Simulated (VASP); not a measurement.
# Sn (Fd-3m) in VASP: single point with PBEsol

Aim: the single point of Sn with PBEsol.

All numbers are computed with VASP 6.6.1; they aren't measurements. Logs are shortened: lines on timing, memory, paths and dates and some standing lists are left out, and cuts for length are marked.

## 1. The cell of the first run

The structure is cubic, space group Fd-3m (No. 227). Conventional cell: a = 6.489 Å, b = 6.489 Å, c = 6.489 Å, α = 90.00°, β = 90.00°, γ = 90.00°. Within 3.7 Å of Sn (site symmetry -43m) lie 4 Sn at 2.81 Å.

This isn't the form of Sn at room conditions, which is tetragonal (white tin).

## 2. Single point, PBEsol

Input file INCAR:

```
SYSTEM = Sn
PREC = Accurate
ENCUT = 500
EDIFF = 1E-6
ISMEAR = 0
SIGMA = 0.1
LREAL = .FALSE.
LASPH = .TRUE.
NELM = 120
ALGO = Normal
ISIF = 2
LWAVE = .FALSE.
LCHARG = .FALSE.
GGA = PS
NBANDS = 21
GGA_COMPAT = .FALSE.
```

Input file KPOINTS:

```
regular mesh
0
G
  6 6 6
  0 0 0
```

Input file POSCAR:

```
Sn
1.0
    0.0000000000      3.2445000000      3.2445000000
    3.2445000000      0.0000000000      3.2445000000
    3.2445000000      3.2445000000      0.0000000000
Sn
2
Direct
    0.0000000000      0.0000000000      0.0000000000
    0.2500000000      0.2500000000      0.2500000000
```

Potentials or basis: VASP PAW PBE potentials, release 64 (Sn_d).

On the command line:

```sh
cat potpaw_PBE.64/Sn_d/POTCAR > POTCAR
mpirun -np 1 vasp_std > vasp.out
```

OUTCAR:

```text
SYSTEM = Sn
   PREC = Accurate
   ENCUT = 500
   EDIFF = 1E-6
   ISMEAR = 0
   LREAL = .FALSE.
   LASPH = .TRUE.
   NELM = 120
   ISIF = 2
   GGA = PS

 ion  position               nearest neighbor table
   1  0.000  0.000  0.000-   2 2.81   2 2.81   2 2.81   2 2.81
   2  0.250  0.250  0.250-   1 2.81   1 2.81   1 2.81   1 2.81

  LATTYP: Found a face centered cubic cell.
 ALAT       =     6.4890000000

  Lattice vectors:

 A1 = (   0.0000000000,   3.2445000000,   3.2445000000)
 A2 = (   3.2445000000,   0.0000000000,   3.2445000000)
 A3 = (   3.2445000000,   3.2445000000,   0.0000000000)

Analysis of symmetry for initial positions (statically):
=====================================================================
 Subroutine PRICEL returns:
 Original cell was already a primitive cell.

 Routine SETGRP: Setting up the symmetry group for a
 face centered cubic supercell.

 Subroutine GETGRP returns: Found 48 space group operations
 (whereof 24 operations were pure point group operations)
 out of a pool of 48 trial point group operations.

The static configuration has the point symmetry T_d .
 The point group associated with its full space group is O_h .

Analysis of symmetry for dynamics (positions and initial velocities):
=====================================================================
 Subroutine PRICEL returns:
 Original cell was already a primitive cell.

 Routine SETGRP: Setting up the symmetry group for a
 face centered cubic supercell.

 Subroutine GETGRP returns: Found 48 space group operations
 (whereof 24 operations were pure point group operations)
 out of a pool of 48 trial point group operations.

The dynamic configuration has the point symmetry T_d .
 The point group associated with its full space group is O_h .

 Subroutine INISYM returns: Found 48 space group operations
 (whereof 24 operations are pure point group operations),
 and found     1 'primitive' translations

----------------------------------------------------------------------------------------

                                     Primitive cell

  volume of cell :      68.3083

  direct lattice vectors                    reciprocal lattice vectors
     0.000000000  3.244500000  3.244500000    -0.154106950  0.154106950  0.154106950
     3.244500000  0.000000000  3.244500000     0.154106950 -0.154106950  0.154106950
     3.244500000  3.244500000  0.000000000     0.154106950  0.154106950 -0.154106950

  length of vectors
     4.588415903  4.588415903  4.588415903     0.266921068  0.266921068  0.266921068

  position of ions in fractional coordinates (direct lattice)
     0.000000000  0.000000000  0.000000000
     0.250000000  0.250000000  0.250000000

  ion indices of the primitive-cell ions
   primitive index   ion index
                 1           1
                 2           2

----------------------------------------------------------------------------------------

 KPOINTS: regular mesh

Automatic generation of k-mesh.
 Grid dimensions read from file:
 generate k-points for:    6    6    6

 Generating k-lattice:

  Cartesian coordinates                     Fractional coordinates (reciprocal lattice)
    -0.025684492  0.025684492  0.025684492     0.166666667  0.000000000  0.000000000
     0.025684492 -0.025684492  0.025684492     0.000000000  0.166666667  0.000000000
     0.025684492  0.025684492 -0.025684492     0.000000000  0.000000000  0.166666667

  Length of vectors
     0.044486845  0.044486845  0.044486845

  Shift w.r.t. Gamma in fractional coordinates (k-lattice)
     0.000000000  0.000000000  0.000000000

 Subroutine IBZKPT returns following result:
 ===========================================

 Found     16 irreducible k-points:

 Following reciprocal coordinates:
            Coordinates               Weight
  0.000000  0.000000  0.000000      1.000000
  0.166667  0.000000  0.000000      8.000000
  0.333333  0.000000  0.000000      8.000000
  0.500000  0.000000  0.000000      4.000000
  0.166667  0.166667  0.000000      6.000000
  0.333333  0.166667  0.000000     24.000000
[... 8 lines left out ...]
 -0.333333  0.333333  0.166667     24.000000
 -0.333333  0.500000  0.166667     12.000000
   k-points           NKPTS =     16   k-points in BZ     NKDIM =     16   number of bands    NBANDS=     21
   number of dos      NEDOS =    301   number of ions     NIONS =      2
   total plane-waves  NPLWV =  46656
   dimension x,y,z NGX =    36 NGY =   36 NGZ =   36
   dimension x,y,z NGXF=    72 NGYF=   72 NGZF=   72
   ions per type =               2
   NGX,Y,Z   is equivalent  to a cutoff of  13.04, 13.04, 13.04 a.u.
   NGXF,Y,Z  is equivalent  to a cutoff of  26.09, 26.09, 26.09 a.u.
 SYSTEM =  Sn
   PREC   = accura    normal or accurate (medium, high low for compatibility)
   ISTART =      0    job   : 0-new  1-cont  2-samecut
   ICHARG =      2    charge: 1-file 2-atom 10-const
   ISPIN  =      1    spin polarized calculation?
   LNONCOLLINEAR =      F non collinear calculations
   LSORBIT =      F    spin-orbit coupling
   LASPH  =      T    aspherical Exc in radial PAW
   ENCUT  =  500.0 eV  36.75 Ry    6.06 a.u.   8.37  8.37  8.37*2*pi/ulx,y,z
   NELM   =    120;   NELMIN=  2; NELMDL= -5     # of ELM steps
   EDIFF  = 0.1E-05   stopping-criterion for ELM
   LREAL  =      F    real-space projection
   EDIFFG = 0.1E-04   stopping-criterion for IOM
   NSW    =      0    number of steps for IOM
   IBRION =     -1    ionic relax: 0-MD 1-quasi-New 2-CG
   NFREE  =      0    steps in history (QN), initial steepest desc. (CG)
   ISIF   =      2    stress and relaxation
   ISYM   =      2    0-nonsym 1-usesym 2-fastsym
   POTIM  = 0.5000    time-step for ionic-motion
   TEBEG  =    0.0;   TEEND  =   0.0 temperature during run
   PSTRESS=    0.0 pullay stress
   NELECT =      28.0000    total number of electrons
   NUPDOWN=      -1.0000    fix difference up-down
   EMIN   =  10.00;   EMAX   =-10.00  energy-range for DOS
   EFERMI =   0.00;   METHOD = LEGACY
   ISMEAR =     0;   SIGMA  =   0.10  broadening in eV -4-tet -1-fermi 0-gaus
   EFERMI_NEDOS =   21; number of points for ismear=-14 and -15
   IALGO  =     38    algorithm
   IMIX   =      4    mixing-type and parameters
     AMIX     =   0.40;   BMIX     =  1.00
     AMIX_MAG =   1.60;   BMIX_MAG =  1.00
  volume/ion in A,a.u.               =      34.15       230.48
  Fermi-wavevector in a.u.,A,eV,Ry     =   1.216101  2.298098 20.121686  1.478902
  Thomas-Fermi vector in A             =   2.351466
   LORBIT       =      0    0 simple, 1 ext, 2 COOP (PROOUT), +10 PAW based schemes
   GGA     = PS    functional components
   LHFCALC =     F    Hartree Fock is set to
   AEXX    =    0.0000 exact exchange contribution
   IVDW    =     0    specifies the selected vdW correction
   LEPSILON=     F    determine dielectric tensor
   LRPA    =     F    only Hartree local field effects (RPA)
 non-spin polarized calculation
 Gauss-broadening in eV      SIGMA  =   0.10
  energy-cutoff  :      500.00
  volume of cell :       68.31
 maximum number of plane-waves:      1759
 NGX is ok and might be reduce to    36

 number of electron      28.0000002 magnetization

 Free energy of the ion-electron system (eV)
  ---------------------------------------------------
  ext. energy  EPLUGINS =         0.00000000
  ---------------------------------------------------
  free energy    TOTEN  =        -8.42535742 eV

  energy without entropy =       -8.42415115  energy(sigma->0) =       -8.42475429

 E-fermi :   5.4313     XC(G=0):  -9.0620

 val. band max:        5.1393760666   @ k =   0.1667   0.0000   0.0000
 cond. band min:       5.4354195257   @ k =   0.5000   0.0000   0.0000
 fundamental gap:      0.2960434591
 Fermi energy:         5.4313367255

 k-point     1 :       0.0000    0.0000    0.0000
  band No.  band energies     occupation
      1     -16.0985      2.00000
      2     -16.0985      2.00000
      3     -16.0985      2.00000
      4     -16.0382      2.00000
      5     -16.0382      2.00000
      6     -15.7262      2.00000
[... 13 lines left out ...]
     20      13.4662      0.00000
     21      13.4662      0.00000

 k-point     2 :       0.1667    0.0000    0.0000
  band No.  band energies     occupation
      1     -16.1148      2.00000
      2     -16.1148      2.00000
      3     -16.0920      2.00000
      4     -16.0144      2.00000
      5     -16.0144      2.00000
      6     -15.7565      2.00000
[... 13 lines left out ...]
     20      12.3710      0.00000
     21      12.3710      0.00000

 k-point     3 :       0.3333    0.0000    0.0000
  band No.  band energies     occupation
      1     -16.1306      2.00000
      2     -16.1306      2.00000
      3     -16.0785      2.00000
      4     -15.9860      2.00000
      5     -15.9860      2.00000
      6     -15.7801      2.00000
[... 13 lines left out ...]
     20      12.7950      0.00000
     21      12.7950      0.00000

 k-point     4 :       0.5000    0.0000    0.0000
  band No.  band energies     occupation
      1     -16.1350      2.00000
      2     -16.1350      2.00000
      3     -16.0714      2.00000
      4     -15.9771      2.00000
      5     -15.9771      2.00000
      6     -15.7864      2.00000
[... 13 lines left out ...]
     20      14.2490      0.00000
     21      14.2490      0.00000

 k-point     5 :       0.1667    0.1667    0.0000
  band No.  band energies     occupation
      1     -16.1130      2.00000
      2     -16.1130      2.00000
      3     -16.1074      2.00000
      4     -16.0162      2.00000
      5     -15.9870      2.00000
      6     -15.8038      2.00000
[... 13 lines left out ...]
     20      11.9727      0.00000
     21      13.7742      0.00000
[... 190 lines left out ...]
     20      14.7329      0.00000
     21      15.8831      0.00000

 k-point    14 :       0.5000    0.3333    0.1667
  band No.  band energies     occupation
      1     -16.1564      2.00000
      2     -16.1507      2.00000
      3     -16.0383      2.00000
      4     -15.9569      2.00000
      5     -15.9096      2.00000
      6     -15.8819      2.00000
[... 13 lines left out ...]
     20      13.4999      0.00000
     21      15.2263      0.00000

 k-point    15 :      -0.3333    0.3333    0.1667
  band No.  band energies     occupation
      1     -16.1703      2.00000
      2     -16.1555      2.00000
      3     -16.0053      2.00000
      4     -15.9303      2.00000
      5     -15.9001      2.00000
      6     -15.8868      2.00000
[... 13 lines left out ...]
     20      14.7964      0.00000
     21      15.1178      0.00000

 k-point    16 :      -0.3333    0.5000    0.1667
  band No.  band energies     occupation
      1     -16.1641      2.00000
      2     -16.1641      2.00000
      3     -15.9738      2.00000
      4     -15.9738      2.00000
      5     -15.8799      2.00000
      6     -15.8799      2.00000
[... 13 lines left out ...]
     20      14.5195      0.00000
     21      15.7040      0.00000

------------------------ aborting loop because EDIFF is reached ----------------------------------------

  FORCE on cell =-STRESS in cart. coord.  units (eV):
  Direction    XX          YY          ZZ          XY          YZ          ZX
  --------------------------------------------------------------------------------------
  -------------------------------------------------------------------------------------
  Total        0.4419195      0.4419195      0.4419195     -0.0000000     -0.0000000     -0.0000000
  in kB       10.3652645     10.3652645     10.3652645     -0.0000000     -0.0000000     -0.0000000
  external PRESSURE =      10.3652645 kB  Pullay stress =       0.0000000 kB

 VOLUME and BASIS-vectors are now :
 -----------------------------------------------------------------------------
  energy-cutoff  :      500.00
  volume of cell :       68.31
      direct lattice vectors                 reciprocal lattice vectors
     0.000000000  3.244500000  3.244500000    -0.154106950  0.154106950  0.154106950
     3.244500000  0.000000000  3.244500000     0.154106950 -0.154106950  0.154106950
     3.244500000  3.244500000  0.000000000     0.154106950  0.154106950 -0.154106950

 POSITION                                       TOTAL-FORCE (eV/Angst)
 -----------------------------------------------------------------------------------
      0.00000      0.00000      0.00000         0.000000      0.000000     -0.000000
      1.62225      1.62225      1.62225        -0.000000     -0.000000      0.000000
 -----------------------------------------------------------------------------------
    total drift:                                0.000000      0.000000      0.000000

  FREE ENERGIE OF THE ION-ELECTRON SYSTEM (eV)
  ---------------------------------------------------
  free  energy   TOTEN  =        -8.4253574231 eV

  energy  without entropy=       -8.4241511474  energy(sigma->0) =       -8.42475429
```

Run time: 22 s. Hardware: 1 thread of Intel Xeon 8481C, shared host; peak memory 0.2 GiB.

Results:

```yaml
Free_energy: -8.4254 eV
Pressure: 1.0 GPa
Band_gap_on_the_k_mesh: zero (bands 14 and 15 overlap by 0.15 eV)
```

Caveat: the PAW data sets were made with another functional, which shifts forces and pressure a little; spin-orbit coupling is left out, which moves the levels of the heavy elements.

The gap in the log of VASP goes by the Fermi energy; the results here count the filled bands.